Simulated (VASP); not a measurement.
Input of a VASP 6.6.1 run:

The input POSCAR:

```
Bi
1.0
   -2.0075049763      2.0075049763      2.0075049763
    2.0075049763     -2.0075049763      2.0075049763
    2.0075049763      2.0075049763     -2.0075049763
Bi
1
Direct
    0.0000000000      0.0000000000      0.0000000000
```

The input INCAR.step1:

```
SYSTEM = Bi
  PREC = Accurate
  ENCUT = 520
  EDIFF = 1E-5
  ISMEAR = -1
  SIGMA = 0.05
  LREAL = .False.
  LASPH = .True.
  NELM = 80
  ALGO = Normal
  ISIF = 2
  LWAVE = .True.
  LCHARG = .False.
  GGA = PE
  NBANDS = 14
```

INCAR.step2

```
SYSTEM = Bi
  PREC = Accurate
  ENCUT = 520
  EDIFF = 1E-6
  ISMEAR = -1
  SIGMA = 0.05
  LREAL = .False.
  LASPH = .True.
  NELM = 80
  ALGO = Normal
  ISIF = 2
  LWAVE = .False.
  LCHARG = .False.
  GGA = B5
  LHFCALC = .True.
  AEXX = 0.2
  AGGAX = 0.72
  AGGAC = 0.81
  ALDAC = 0.19
  PRECFOCK = Normal
  ISTART = 1
  NBANDS = 14
```

KPOINTS

```
regular mesh
0
Gamma
  5 5 5
  0 0 0
```

Potentials or basis: VASP PAW PBE potentials, release 64 (Bi_d).

Run with:

```bash
$ cat potpaw_PBE.64/Bi_d/POTCAR > POTCAR
$ cp INCAR.step1 INCAR
$ mpirun -np 1 vasp_std > vasp.out
$ cp INCAR.step2 INCAR
$ mpirun -np 1 vasp_std > vasp.out
```

(1) Estimate the pressure.

(2) Estimate the band gap on the k mesh.

Answers

(1) 1.0 GPa.

(2) zero (an odd number of electrons rules out a gap without spin polarisation).

Caveat: the k points lie up to 0.44 Å⁻¹ apart, too coarse for converged energies and pressures of a metal; the PAW data sets were made with another functional, which shifts forces and pressure a little; spin-orbit coupling is left out, which moves the levels of the heavy elements.

The B3LYP5 single point behind this needed 3.9 min of wall time on one MPI rank of Intel Xeon 6975P-C (Granite Rapids). The host was shared with other jobs, which can slow a run.
